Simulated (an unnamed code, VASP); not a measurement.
## Al8H: VASP beside the unnamed code

```
CELL_PARAMETERS angstrom
5.71352 0.00000 0.00000
0.00000 8.08013 0.00000
0.00000 0.00000 22.24328
ATOMIC_POSITIONS crystal
Al 0.25000 0.25000 0.17983
Al 0.25000 0.75000 0.17983
Al 0.75000 0.25000 0.17983
Al 0.75000 0.75000 0.17983
Al 0.00000 0.00000 0.24405
Al 0.00000 0.50000 0.24405
Al 0.50000 0.00000 0.24405
Al 0.50000 0.50000 0.24405
Al 0.25000 0.25000 0.31026
Al 0.25000 0.75000 0.31026
Al 0.75000 0.25000 0.31026
Al 0.75000 0.75000 0.31026
Al 0.00000 0.00000 0.37060
Al 0.00000 0.50000 0.37060
Al 0.50000 0.00000 0.37060
Al 0.50000 0.50000 0.37060
H 0.25000 0.20359 0.53244
H 0.25000 0.29641 0.53244
```

Alike in both runs: task single point; functional PBE; k mesh 5 × 4 × 1; occupations gaussian, width 0.1 eV; no spin polarisation.

```csv
,VASP,unnamed code
version,VASP 6.6.1,unnamed code
potentials or method,"VASP PAW PBE potentials, release 64 (Al, H)","scalar-relativistic, plane waves, PAW"
plane-wave cutoff (eV),520,420
valence electrons in the cell,50,50
```

|  | VASP | unnamed code | unnamed code less VASP |
| --- | --- | --- | --- |
| gap on the k mesh at the Fermi level (eV) | none | none | - |
| rms of the force components (eV/Å) | 0.081 | 0.082 | +0.0005 |
| work function, face that differs most (eV) | 4.07 | 4.07 | -0.003 |

Atom by atom the forces differ by 0.006 eV/Å (rms over components). A gap of «none» marks a metal or a gap that the smearing closes. The functional is the same, so the differences come from potentials, cutoffs and numerics.

Time and hardware:

- unnamed code: 32 s of wall time on 1 thread of an Arm Neoverse V2, started by `dft run input.yaml --threads 1 --pin off --max-ram 3072MiB --backend cpu --events-out ev --progress --plain --runs-dir out`.

Each run was timed once on a shared host, so it is rough. A time includes anything else that the run computed. The unnamed code was a development build. These times show the scale of the cost.
